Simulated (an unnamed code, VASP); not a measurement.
# TaN in VASP and in the unnamed code

```
CELL_PARAMETERS angstrom
0.00000 2.17900 2.17900
2.17900 0.00000 2.17900
2.17900 2.17900 0.00000
ATOMIC_POSITIONS crystal
Ta 0.50000 0.50000 0.50000
N 0.00000 0.00000 0.00000
```

Alike in both runs: task single point; functional LDA; k mesh 14 × 14 × 14; occupations gaussian, width 0.05 eV; no spin polarisation.

|  | VASP | unnamed code |
| --- | --- | --- |
| version | VASP 6.6.1 | unnamed code |
| potentials or method | VASP PAW LDA potentials, release 64 (Ta_sv_GW, N) | scalar-relativistic, plane waves, PAW |
| plane-wave cutoff (eV) | 700 | 420 |
| valence electrons in the cell | 18 | 18 |

```tsv
	VASP	unnamed code	unnamed code less VASP
gap on the k mesh at the Fermi level (eV)	none	none	-
pressure (GPa)	-1.4	-2.5	-1.06
```

LDA's correlation is that of Perdew and Zunger in VASP and of Perdew and Wang (1992) in the unnamed code. A gap of «none» marks a metal or a gap that the smearing closes.

Neither program's run includes spin-orbit coupling.

Cost of the runs:

|  | VASP | unnamed code |
| --- | --- | --- |
| wall time | not given | 0.86 s |
| run on | 1 core | 4 threads |
| processor | Intel Xeon Platinum 8259CL (Skylake/Cascade Lake) | Arm Neoverse V2 |
| launch command | `mpirun -np 1 vasp_std > vasp.out` | `dft run input.yaml --threads 4 --pin off --max-ram 9216MiB --backend cpu --events-out ev --progress --plain --runs-dir out` |

Each run was timed once on a shared host, so it is rough. A run may also have computed things that aren't shown. The unnamed code was a development build.
